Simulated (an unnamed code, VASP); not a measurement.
## CuI in VASP and in the unnamed code

INCAR

```
SYSTEM = CuI
PREC = Accurate
ENCUT = 520
EDIFF = 1E-6
ISMEAR = 0
SIGMA = 0.028000000000000004
LREAL = .False.
LASPH = .True.
NELM = 100
ALGO = Normal
ISIF = 2
LWAVE = .False.
LCHARG = .True.
GGA = PE
LELF = .True.
LVHAR = .True.
NBANDS = 16
```

File KPOINTS:

```
regular mesh
0
Gamma
  8 8 8
  0 0 0
```

Contents of POSCAR:

```
CuI
1.0
    0.0000000000      3.0315000000      3.0315000000
    3.0315000000      0.0000000000      3.0315000000
    3.0315000000      3.0315000000      0.0000000000
I Cu
1 1
Direct
    0.0000000000      0.0000000000      0.0000000000
    0.7500000000      0.7500000000      0.7500000000
```

Contents of input.yaml:

```yaml
crystal:
  lattice:
    - [0.0, 3.0315, 3.0315]
    - [3.0315, 0.0, 3.0315]
    - [3.0315, 3.0315, 0.0]
  atoms:
    - { symbol: I, position: [0.0, 0.0, 0.0] }
    - { symbol: Cu, position: [0.75, 0.75, 0.75] }
kpoints:
  mp_grid: { grid: [8, 8, 8] }
scf:
  occupations: { method: gaussian, width: 0.028 }
hamiltonian:
  xc: pbe
  pseudopotentials: { kind: all_electron, lapw: { basis_error: 0.001 } }
output:
  forces: true
  stress: true
  eigenvalues: true
```

Alike in both runs: task single point; functional PBE; k mesh 8 × 8 × 8; occupations gaussian, width 0.028 eV; no spin polarisation.

|  | VASP | unnamed code |
| --- | --- | --- |
| version | VASP 6.6.1 | unnamed code |
| potentials or method | VASP PAW PBE potentials, release 64 (I, Cu), cutoff 520 eV | all-electron LAPW, scalar-relativistic |

The unnamed code gave:

- gap on the k mesh at the Fermi level (eV): 1.12
- least direct gap on the mesh (eV): 1.12
- pressure (GPa): 0.3

Problem. Which values does VASP return?

Solution. gap on the k mesh at the Fermi level (eV): 1.14; least direct gap on the mesh (eV): 1.14; pressure (GPa): 0.7.

The unnamed code ran all-electron here, and VASP with PAW potentials.

Spin-orbit coupling is off throughout.

Time and hardware:

|  | VASP | unnamed code |
| --- | --- | --- |
| wall time | not given | 13 s |
| run on | 1 core | 1 thread |
| processor | Intel Xeon 8259CL | Intel Xeon Platinum 8375C (Ice Lake) |
| launch command | `mpirun -np 1 vasp_std > vasp.out` | `dft run input.yaml --threads 1 --pin off --max-ram 3072MiB --backend cpu --events-out ev --progress --plain --runs-dir out` |

Each run was timed once on a host shared with other jobs, which can slow it. A time includes anything else that the run computed. The unnamed code was a development build. These times show the scale of the cost.
